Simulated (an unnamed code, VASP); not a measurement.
**One calculation of PbSe, two programs**

```
CELL_PARAMETERS angstrom
0.00000 3.08899 3.08899
3.08899 0.00000 3.08899
3.08899 3.08899 0.00000
ATOMIC_POSITIONS crystal
Pb 0.50000 0.50000 0.50000
Se 0.03237 0.03237 0.96763
```

Alike in both runs: task single point; functional r2SCAN; k mesh 10 × 10 × 10; occupations gaussian, width 0.05 eV; no spin polarisation.

|  | VASP | unnamed code |
| --- | --- | --- |
| version | VASP 6.6.1 | unnamed code |
| potentials or method | VASP PAW PBE potentials, release 64 (Pb_d, Se) | scalar-relativistic, plane waves, PAW |
| plane-wave cutoff (eV) | 520 | 500 |
| valence electrons in the cell | 20 | 30 |

The unnamed code gave:

* gap on the k mesh at the Fermi level (eV): 0.91
* least direct gap on the mesh (eV): 0.91
* pressure (GPa): 0.6
* traceless stress, the component that is largest in VASP (GPa): 0.94
* rms of the force components (eV/Å): 0.081

Estimate VASP's values.

gap on the k mesh at the Fermi level (eV): 0.91; least direct gap on the mesh (eV): 0.91; pressure (GPa): 0.6; traceless stress, the component that is largest in VASP (GPa): 0.96; rms of the force components (eV/Å): 0.085.

VASP's potentials were made for PBE, not for r2SCAN. Atom by atom the forces differ by 0.004 eV/Å (rms over components). VASP's potentials hold 20 valence electrons a cell and the unnamed code's 30, so a difference there can come from the potentials and not from the codes.

Neither program's run includes spin-orbit coupling.

Run times:

|  | VASP | unnamed code |
| --- | --- | --- |
| wall time | not given | 19 s |
| run on | 1 core | 2 threads |
| processor | Intel Xeon 6975P-C (Granite Rapids) | Arm Neoverse V1 |
| launch command | `mpirun -np 1 vasp_std > vasp.out` | `dft run input.yaml --threads 2 --pin off --max-ram 2662MiB --backend cpu --events-out ev --progress --plain --runs-dir out` |

Each time is that of a single run on a host shared with other jobs, which can slow it. A time includes anything else that the run computed. The unnamed code was a development build.
